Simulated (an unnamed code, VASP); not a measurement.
## InP in VASP and in the unnamed code

```
In P
1.0
     0.00000    2.93914    2.93914
     2.93914    0.00000    2.93914
     2.93914    2.93914    0.00000
In P
1 1
Direct
  0.00000 0.00000 0.00000
  0.75000 0.75000 0.75000
```

Alike in both runs: task single point; functional LDA; k mesh 12 × 12 × 12; occupations gaussian, width 0.05 eV; no spin polarisation.

|  | VASP | unnamed code |
| --- | --- | --- |
| version | VASP 6.6.1 | unnamed code |
| potentials or method | VASP PAW LDA potentials, release 64 (In_d, P), cutoff 520 eV | scalar-relativistic, plane waves, PAW |
| valence electrons in the cell | 18 | 18 |

|  | VASP | unnamed code | unnamed code less VASP |
| --- | --- | --- | --- |
| gap on the k mesh at the Fermi level (eV) | 0.46 | 0.43 | -0.031 |
| least direct gap on the mesh (eV) | 0.46 | 0.43 | -0.031 |
| pressure (GPa) | -1.7 | -1.8 | -0.02 |

LDA's correlation is that of Perdew and Zunger in VASP and of Perdew and Wang (1992) in the unnamed code.

Cost of the runs:

|  | VASP | unnamed code |
| --- | --- | --- |
| wall time | not given | 2.4 s |
| run on | 1 core | 1 thread |
| processor | Intel Xeon Platinum 8259CL (Skylake/Cascade Lake) | Intel Xeon 6975P-C (Granite Rapids) |
| launch command | `mpirun -np 1 vasp_std > vasp.out` | `dft run input.yaml --threads 1 --pin off --max-ram 2048MiB --backend cpu --events-out ev --progress --plain --runs-dir out` |

Each run was timed once on a host shared with other jobs, which can slow it. A run may also have computed things that aren't shown. The unnamed code was a development build.
